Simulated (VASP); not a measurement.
Set up this calculation in VASP 6.6.1, as the native input.

```yaml
Task: single point
Functional: PBE
Potentials_or_basis: VASP PAW PBE potentials, release 64 (B, As)
Cutoff: 500 eV
k_mesh: 5 × 5 × 5
Occupations: gaussian, width 0.2 eV
Spin: no spin polarisation
Dipole_correction: no
Further_INCAR_settings: ALGO = Normal; EDIFF = 1e-06; NBANDS = 18
```

The structure of B2As3 lies in POSCAR:

```
B2As3
1.0
    1.6691906500      0.9637076695      7.6277212475
   -1.6691906500      0.9637076695      7.6277212475
    0.0000000000     -1.9274153438      7.6277212469
B As
2 3
Direct
    0.4023204951      0.4023204951      0.4023204951
    0.5976795049      0.5976795049      0.5976795049
    0.7735912512      0.7735912512      0.7735912512
    0.2264087488      0.2264087488      0.2264087488
    0.0000000000      0.0000000000      0.0000000000
```

One way to write it, as run:

INCAR

```
SYSTEM = B2As3
PREC = Accurate
ENCUT = 500
EDIFF = 1E-6
ISMEAR = 0
SIGMA = 0.2
LREAL = .False.
LASPH = .True.
NELM = 120
ALGO = Normal
ISIF = 2
LWAVE = .False.
LCHARG = .False.
GGA = PE
NBANDS = 18
GGA_COMPAT = .False.
```

KPOINTS

```
regular mesh
0
Gamma
  5 5 5
  0 0 0
```

Potentials or basis: VASP PAW PBE potentials, release 64 (B, As).

Command:

```sh
$ cat potpaw_PBE.64/B/POTCAR potpaw_PBE.64/As/POTCAR > POTCAR
$ mpirun -np 1 vasp_std > vasp.out
```

Results of the run:

| Quantity | Value |
| --- | --- |
| Pressure | 0.3 GPa |
| Largest force | 0.070 eV/Å |
| Band gap on the k mesh | zero (an odd number of electrons rules out a gap without spin polarisation) |

Caveat: the k points lie up to 0.44 Å⁻¹ apart, too coarse for converged energies and pressures of a metal; an odd number of electrons without spin polarisation forces a metal; a magnetic or distorted state may lie lower.

Run time: 2.5 min on 1 thread of Intel Xeon 8481C, with other jobs on the host, peak memory 0.45 GiB.
